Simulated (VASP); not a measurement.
Input of a VASP 6.6.1 run:

POSCAR

```
Ag
1.0
    2.9538672776      0.0000000000      0.0000000000
   -1.4769336388      2.5581241018      0.0000000000
    0.0000000000      0.0000000000      4.7368275732
Ag
2
Direct
    0.3333333333      0.6666666667      0.7500000000
    0.6666666667      0.3333333333      0.2500000000
```

Contents of INCAR.step1:

```
SYSTEM = Ag
PREC     = Accurate       ! precision mode
ENCUT    = 520            ! plane-wave cutoff, eV
EDIFF    = 1E-5           ! SCF threshold, eV
ISMEAR   = 0              ! smearing method
SIGMA    = 0.05           ! smearing width, eV
LREAL    = .FALSE.        ! projectors in reciprocal space
LASPH    = .TRUE.         ! aspherical terms in the spheres
NELM     = 60             ! most SCF steps
ALGO     = Normal         ! electronic algorithm
ISIF     = 2              ! what is computed and relaxed
LWAVE    = .TRUE.         ! write WAVECAR
LCHARG   = .FALSE.        ! write CHGCAR
NBANDS   = 18             ! bands
GGA      = PE             ! functional
KPAR     = 4
```

Contents of INCAR.step2:

```
SYSTEM = Ag
PREC     = Accurate       ! precision mode
ENCUT    = 520            ! plane-wave cutoff, eV
EDIFF    = 1E-6           ! SCF threshold, eV
ISMEAR   = 0              ! smearing method
SIGMA    = 0.05           ! smearing width, eV
LREAL    = .FALSE.        ! projectors in reciprocal space
LASPH    = .TRUE.         ! aspherical terms in the spheres
NELM     = 60             ! most SCF steps
ALGO     = Normal         ! electronic algorithm
ISIF     = 2              ! what is computed and relaxed
LWAVE    = .FALSE.        ! write WAVECAR
LCHARG   = .FALSE.        ! write CHGCAR
GGA      = PE             ! functional
LHFCALC  = .TRUE.         ! exact exchange
HFSCREEN = 0.2079         ! screening, 1/A
PRECFOCK = Normal       
NBANDS   = 18             ! bands
ISTART   = 1            
KPAR     = 4
```

Contents of KPOINTS:

```
regular mesh
0
G
  8 8 6
  0 0 0
```

Potentials or basis: VASP PAW PBE potentials, release 64 (Ag).

The run is started by

```bash
$ cat potpaw_PBE.64/Ag/POTCAR > POTCAR
$ cp INCAR.step1 INCAR
$ mpirun -np 4 vasp_std > vasp.out
$ cp INCAR.step2 INCAR
$ mpirun -np 4 vasp_std > vasp.out
```

(1) Estimate the band gap on the k mesh.

(2) Estimate the pressure.

Results:

(1) zero (bands 11 and 12 overlap by 7.98 eV).

(2) -0.2 GPa.

Caveat: the PAW data sets were made with another functional, which shifts forces and pressure a little.

The HSE06 single point behind this (2 atoms in its input) took 94 min (wall time) on 4 MPI ranks of Intel Xeon Platinum 8259CL (Skylake/Cascade Lake). The host was shared, so the time is rough.
